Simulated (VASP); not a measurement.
# ZrNb2C3 (P6/mmm) in VASP: further runs

Runs on ZrNb2C3. Level: PBE. Tasks: single point, relaxation of cell and atoms.

Program: VASP 6.6.1. These are calculated values, not measurements. Logs are shortened: lines on timing, memory, paths and dates and some standing lists are left out, and cuts for length are marked.

## 1. The cell of the first run

It takes space group P6/mmm (No. 191, hexagonal). Conventional cell: a = 5.538 Å, b = 5.538 Å, c = 2.969 Å, α = 90.00°, β = 90.00°, γ = 120.00°. Within 3.9 Å of Zr (site symmetry 6/mmm) lie 2 Zr at 2.97 Å and 12 C at 3.14 Å and 6 Nb at 3.20 Å. Nb (site symmetry -6m2) has 6 C at 2.18 Å and 2 Nb at 2.97 Å within 3.0 Å. C (site symmetry mmm) has 4 Nb at 2.18 Å and 6 C at 2.77 to 2.97 Å within 3.0 Å.

The cell was generated, and may not be a known phase.

## 2. Single point, PBE

INCAR reads:

```
SYSTEM = ZrNb2C3
ALGO = Normal
EDIFF = 1E-6
ENCUT = 520
GGA = PE
ISIF = 2
ISMEAR = 0
LASPH = .TRUE.
LCHARG = .FALSE.
LREAL = .FALSE.
LWAVE = .FALSE.
NBANDS = 34
NELM = 80
PREC = Accurate
SIGMA = 0.1
```

KPOINTS reads:

```
k-points
0
G
  6 6 6
  0 0 0
```

POSCAR reads:

```
ZrNb2C3
1.0
    5.5383860878      0.0000000000      0.0000000000
   -2.7691930439      4.7963830480      0.0000000000
    0.0000000000      0.0000000000      2.9692534044
Zr Nb C
1 2 3
Direct
    0.0000000000      0.0000000000      0.0000000000
    0.3333333333      0.6666666667      0.0000000000
    0.6666666667      0.3333333333      0.0000000000
    0.5000000000      0.0000000000      0.5000000000
    0.5000000000      0.5000000000      0.5000000000
    0.0000000000      0.5000000000      0.5000000000
```

Potentials or basis: VASP PAW PBE potentials, release 64 (Zr_sv, Nb_sv, C).

Command:

```sh
$ cat potpaw_PBE.64/Zr_sv/POTCAR potpaw_PBE.64/Nb_sv/POTCAR potpaw_PBE.64/C/POTCAR > POTCAR
$ mpirun -np 1 vasp_std > vasp.out
```

OUTCAR:

```text
SYSTEM = ZrNb2C3
   EDIFF = 1E-6
   ENCUT = 520
   GGA = PE
   ISIF = 2
   ISMEAR = 0
   LASPH = .TRUE.
   LREAL = .FALSE.
   NELM = 80
   PREC = Accurate

 ion  position               nearest neighbor table
   1  0.000  0.000  0.000-   2 3.20   3 3.20   2 3.20   3 3.20   3 3.20   2 3.20
   2  0.333  0.667  0.000-   4 2.18   4 2.18   6 2.18   6 2.18   5 2.18   5 2.18   1 3.20   1 3.20
                             1 3.20
   3  0.667  0.333  0.000-   4 2.18   4 2.18   6 2.18   6 2.18   5 2.18   5 2.18   1 3.20   1 3.20
                             1 3.20
   4  0.500  0.000  0.500-   2 2.18   3 2.18   2 2.18   3 2.18
   5  0.500  0.500  0.500-   2 2.18   3 2.18   2 2.18   3 2.18
   6  0.000  0.500  0.500-   2 2.18   3 2.18   2 2.18   3 2.18

  LATTYP: Found a hexagonal cell.
 ALAT       =     5.5383860878
 C/A-ratio  =     0.5361225016

  Lattice vectors:

 A1 = (   5.5383860878,   0.0000000000,   0.0000000000)
 A2 = (  -2.7691930439,   4.7963830480,   0.0000000000)
 A3 = (   0.0000000000,   0.0000000000,   2.9692534044)

Analysis of symmetry for initial positions (statically):
=====================================================================
 Subroutine PRICEL returns:
 Original cell was already a primitive cell.

 Routine SETGRP: Setting up the symmetry group for a
 hexagonal supercell.

 Subroutine GETGRP returns: Found 24 space group operations
 (whereof 24 operations were pure point group operations)
 out of a pool of 24 trial point group operations.

The static configuration has the point symmetry D_6h.

Analysis of symmetry for dynamics (positions and initial velocities):
=====================================================================
 Subroutine PRICEL returns:
 Original cell was already a primitive cell.

 Routine SETGRP: Setting up the symmetry group for a
 hexagonal supercell.

 Subroutine GETGRP returns: Found 24 space group operations
 (whereof 24 operations were pure point group operations)
 out of a pool of 24 trial point group operations.

The dynamic configuration has the point symmetry D_6h.

 Subroutine INISYM returns: Found 24 space group operations
 (whereof 24 operations are pure point group operations),
 and found     1 'primitive' translations

----------------------------------------------------------------------------------------

                                     Primitive cell

  volume of cell :      78.8759

  direct lattice vectors                    reciprocal lattice vectors
     5.538386088  0.000000000  0.000000000     0.180558015  0.104245219  0.000000000
    -2.769193044  4.796383048  0.000000000     0.000000000  0.208490437  0.000000000
     0.000000000  0.000000000  2.969253404     0.000000000  0.000000000  0.336784997

  length of vectors
     5.538386088  5.538386088  2.969253404     0.208490437  0.208490437  0.336784997

  position of ions in fractional coordinates (direct lattice)
     0.000000000  0.000000000  0.000000000
     0.333333333  0.666666667  0.000000000
     0.666666667  0.333333333  0.000000000
     0.500000000  0.000000000  0.500000000
     0.500000000  0.500000000  0.500000000
     1.000000000  0.500000000  0.500000000

  ion indices of the primitive-cell ions
   primitive index   ion index
                 1           1
                 2           2
                 3           3
                 4           4
                 5           5
                 6           6

----------------------------------------------------------------------------------------

 KPOINTS: k-points

Automatic generation of k-mesh.
 Grid dimensions read from file:
 generate k-points for:    6    6    6

 Generating k-lattice:

  Cartesian coordinates                     Fractional coordinates (reciprocal lattice)
     0.030093003  0.017374203  0.000000000     0.166666667 -0.000000000  0.000000000
     0.000000000  0.034748406  0.000000000     0.000000000  0.166666667  0.000000000
     0.000000000  0.000000000  0.056130833     0.000000000  0.000000000  0.166666667

  Length of vectors
     0.034748406  0.034748406  0.056130833

  Shift w.r.t. Gamma in fractional coordinates (k-lattice)
     0.000000000  0.000000000  0.000000000

 Subroutine IBZKPT returns following result:
 ===========================================

 Found     28 irreducible k-points:

 Following reciprocal coordinates:
            Coordinates               Weight
  0.000000  0.000000  0.000000      1.000000
  0.166667  0.000000  0.000000      6.000000
  0.333333  0.000000  0.000000      6.000000
  0.500000  0.000000  0.000000      3.000000
  0.166667  0.166667  0.000000      6.000000
  0.333333  0.166667  0.000000     12.000000
[... 16 lines left out ...]
  0.166667  0.000000  0.500000      6.000000
  0.333333  0.000000  0.500000      6.000000
 [... further k-points ...]
   k-points           NKPTS =     28   k-points in BZ     NKDIM =     28   number of bands    NBANDS=     34
   number of dos      NEDOS =    301   number of ions     NIONS =      6
   total plane-waves  NPLWV =  42336
   dimension x,y,z NGX =    42 NGY =   42 NGZ =   24
   dimension x,y,z NGXF=    84 NGYF=   84 NGZF=   48
   ions per type =               1   2   3
   NGX,Y,Z   is equivalent  to a cutoff of  12.61, 12.61, 13.44 a.u.
   NGXF,Y,Z  is equivalent  to a cutoff of  25.21, 25.21, 26.87 a.u.
 SYSTEM =  ZrNb2C3
   PREC   = accura    normal or accurate (medium, high low for compatibility)
   ISTART =      0    job   : 0-new  1-cont  2-samecut
   ICHARG =      2    charge: 1-file 2-atom 10-const
   ISPIN  =      1    spin polarized calculation?
   LNONCOLLINEAR =      F non collinear calculations
   LSORBIT =      F    spin-orbit coupling
   LASPH  =      T    aspherical Exc in radial PAW
   ENCUT  =  520.0 eV  38.22 Ry    6.18 a.u.  10.30 10.30  5.52*2*pi/ulx,y,z
   NELM   =     80;   NELMIN=  2; NELMDL= -5     # of ELM steps
   EDIFF  = 0.1E-05   stopping-criterion for ELM
   LREAL  =      F    real-space projection
   EDIFFG = 0.1E-04   stopping-criterion for IOM
   NSW    =      0    number of steps for IOM
   IBRION =     -1    ionic relax: 0-MD 1-quasi-New 2-CG
   NFREE  =      0    steps in history (QN), initial steepest desc. (CG)
   ISIF   =      2    stress and relaxation
   ISYM   =      2    0-nonsym 1-usesym 2-fastsym
   POTIM  = 0.5000    time-step for ionic-motion
   TEBEG  =    0.0;   TEEND  =   0.0 temperature during run
   PSTRESS=    0.0 pullay stress
   NELECT =      50.0000    total number of electrons
   NUPDOWN=      -1.0000    fix difference up-down
   EMIN   =  10.00;   EMAX   =-10.00  energy-range for DOS
   EFERMI =   0.00;   METHOD = LEGACY
   ISMEAR =     0;   SIGMA  =   0.10  broadening in eV -4-tet -1-fermi 0-gaus
   EFERMI_NEDOS =   21; number of points for ismear=-14 and -15
   IALGO  =     38    algorithm
   IMIX   =      4    mixing-type and parameters
     AMIX     =   0.40;   BMIX     =  1.00
     AMIX_MAG =   1.60;   BMIX_MAG =  1.00
  volume/ion in A,a.u.               =      13.15        88.71
  Fermi-wavevector in a.u.,A,eV,Ry     =   1.406318  2.657555 26.908636  1.977729
  Thomas-Fermi vector in A             =   2.528690
   LORBIT       =      0    0 simple, 1 ext, 2 COOP (PROOUT), +10 PAW based schemes
   GGA     = PE    functional components
   LHFCALC =     F    Hartree Fock is set to
   AEXX    =    0.0000 exact exchange contribution
   IVDW    =     0    specifies the selected vdW correction
   LEPSILON=     F    determine dielectric tensor
   LRPA    =     F    only Hartree local field effects (RPA)
 non-spin polarized calculation
 Gauss-broadening in eV      SIGMA  =   0.10
  energy-cutoff  :      520.00
  volume of cell :       78.88
 maximum number of plane-waves:      2153
 NGX is ok and might be reduce to    42

 number of electron      50.0000001 magnetization

 Free energy of the ion-electron system (eV)
  ---------------------------------------------------
  ext. energy  EPLUGINS =         0.00000000
  ---------------------------------------------------
  free energy    TOTEN  =       -55.10837418 eV

  energy without entropy =      -55.08224125  energy(sigma->0) =      -55.09530772

 E-fermi :  10.0541     XC(G=0): -12.0877

 val. band max:       10.0516897510   @ k =   0.1667   0.1667   0.5000
 cond. band min:      10.0598342764   @ k =   0.3333   0.1667   0.3333
 fundamental gap:      0.0081445254
 Fermi energy:        10.0540585974

 k-point     1 :       0.0000    0.0000    0.0000
  band No.  band energies     occupation
      1     -44.9165      2.00000
      2     -44.8672      2.00000
      3     -39.3845      2.00000
      4     -21.2572      2.00000
      5     -21.2572      2.00000
      6     -20.9658      2.00000
[... 26 lines left out ...]
     33      13.0621      0.00000
     34      13.1263      0.00000

 k-point     2 :       0.1667    0.0000    0.0000
  band No.  band energies     occupation
      1     -44.9136      2.00000
      2     -44.8701      2.00000
      3     -39.3846      2.00000
      4     -21.2660      2.00000
      5     -21.2449      2.00000
      6     -20.9764      2.00000
[... 26 lines left out ...]
     33      13.6288      0.00000
     34      13.7480      0.00000

 k-point     3 :       0.3333    0.0000    0.0000
  band No.  band energies     occupation
      1     -44.9061      2.00000
      2     -44.8776      2.00000
      3     -39.3849      2.00000
      4     -21.2821      2.00000
      5     -21.2088      2.00000
      6     -21.0099      2.00000
[... 26 lines left out ...]
     33      13.6070      0.00000
     34      14.0336      0.00000
[... 704 lines left out ...]
 k-point    23 :       0.1667    0.0000    0.5000
  band No.  band energies     occupation
      1     -44.8366      2.00000
      2     -44.7938      2.00000
      3     -39.2778      2.00000
      4     -21.4869      2.00000
      5     -21.3794      2.00000
      6     -21.1381      2.00000
[... 26 lines left out ...]
     33      14.8096      0.00000
     34      15.2282      0.00000

 k-point    24 :       0.3333    0.0000    0.5000
  band No.  band energies     occupation
      1     -44.8292      2.00000
      2     -44.8012      2.00000
      3     -39.2780      2.00000
      4     -21.4682      2.00000
      5     -21.3980      2.00000
      6     -21.1516      2.00000
[... 26 lines left out ...]
     33      14.4190      0.00000
     34      14.5602      0.00000

 [... further k-points ...]
[... 5 lines left out ...]
  --------------------------------------------------------------------------------------
  -------------------------------------------------------------------------------------
  Total       -0.2731642     -0.2731642     -0.2028337      0.0000000      0.0000000      0.0000000
  in kB       -5.5486835     -5.5486835     -4.1200860      0.0000000      0.0000000      0.0000000
  external PRESSURE =      -5.0724843 kB  Pullay stress =       0.0000000 kB

 VOLUME and BASIS-vectors are now :
 -----------------------------------------------------------------------------
  energy-cutoff  :      520.00
  volume of cell :       78.88
      direct lattice vectors                 reciprocal lattice vectors
     5.538386088  0.000000000  0.000000000     0.180558015  0.104245219  0.000000000
    -2.769193044  4.796383048  0.000000000     0.000000000  0.208490437  0.000000000
     0.000000000  0.000000000  2.969253404     0.000000000  0.000000000  0.336784997

 POSITION                                       TOTAL-FORCE (eV/Angst)
 -----------------------------------------------------------------------------------
      0.00000      0.00000      0.00000        -0.000000     -0.000000      0.000000
     -0.00000      3.19759      0.00000        -0.000000      0.000000      0.000000
      2.76919      1.59879      0.00000         0.000000      0.000000      0.000000
      2.76919      0.00000      1.48463        -0.000000     -0.000000      0.000000
      1.38460      2.39819      1.48463        -0.000000     -0.000000      0.000000
     -1.38460      2.39819      1.48463        -0.000000     -0.000000      0.000000
 -----------------------------------------------------------------------------------
    total drift:                               -0.000000      0.000000      0.000000

  FREE ENERGIE OF THE ION-ELECTRON SYSTEM (eV)
  ---------------------------------------------------
  free  energy   TOTEN  =       -55.1083741839 eV

  energy  without entropy=      -55.0822412472  energy(sigma->0) =      -55.09530772
```

Wall time 46 s (1 thread of Intel Xeon 6975P-C (Granite Rapids), shared host); peak memory 0.23 GiB.

Results:

```yaml
Free_energy: -55.1084 eV
Pressure: -0.5 GPa
Band_gap_on_the_k_mesh: zero (bands 25 and 26 overlap by 0.63 eV)
```

Stress tensor (GPa, compression positive):
```
-0.55  0.00  0.00
 0.00 -0.55  0.00
 0.00  0.00 -0.41
```

(Continued in part 2 of 2.)

The gap in the log of VASP goes by the Fermi energy; the results here count the filled bands.